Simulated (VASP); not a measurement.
Runs of VASP 6.6.1 on YN. The structure is that of space group F-43m (No. 216), or close to it. The cells are those of the table. 

```csv
cell,gap on the mesh (eV),pressure (GPa)
"a = 3.786 Å, angles 60.0°, 2 atoms",1.94,-4.7
"a = 3.725 Å, angles 60.0°, 2 atoms",2.06,0.3
"a = 3.596 Å, angles 60.0°, 2 atoms",2.30,(a)
"a = 3.662 Å, angles 60.0°, 2 atoms",(c),6.7
"a = 3.845 Å, angles 60.0°, 2 atoms",(b),-8.7
```

Alike in all rows: task single point; level PBE; potentials or basis VASP PAW PBE potentials, release 64 (Y_sv, N); no spin polarisation; k mesh 4 × 4 × 4; cutoff (eV) 600; smearing gaussian 0.01 eV.

Q: Fill in the values left out.

A: (a) 14.8; (b) 1.82; (c) 2.20.

Caveats: all runs use coarse meshes.

A k mesh can miss the band edges, and the runs leave out spin-orbit coupling on Y.

Run times: 5 timed runs behind this (PBE single point; inputs of 2 atoms) took 16 to 19 s of wall time each (median 17 s), on one MPI rank of Intel Xeon 8259CL. The hosts were shared with other jobs, which can slow a run.
